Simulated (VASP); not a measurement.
InS (n.b), 4 atoms in the cell. The cell holds a slab with vacuum, 4 atoms: a = 3.861 Å, b = 3.861 Å, c = 26.960 Å, α = 90.00°, β = 90.00°, γ = 120.00°. 

* Program: VASP 6.6.1
* Task: single point
* Functional: PBE
* Potentials or basis: VASP PAW PBE potentials, release 64 (S, In_d)
* Cutoff: 400 eV
* k mesh: 12 × 12 × 1
* Occupations: gaussian, width 0.04 eV
* Spin: no spin polarisation
* Dipole correction: yes
* Further INCAR settings: ALGO = Normal; EDIFF = 1e-06; NBANDS = 27; NELMDL = -8

Potentials or basis: VASP PAW PBE potentials, release 64 (S, In_d).

The run is started by

```sh
$ cat potpaw_PBE.64/S/POTCAR potpaw_PBE.64/In_d/POTCAR > POTCAR
$ mpirun -np 1 vasp_std > vasp.out
```

Hardware: 1 thread of Intel Xeon 8259CL, with other jobs on the host.

Q: Estimate the wall time of this run.

A: It took 7 min on 1 thread of Intel Xeon 8259CL, on a shared host, peak memory 0.41 GiB. Counts: scf iterations 25, k points 19.
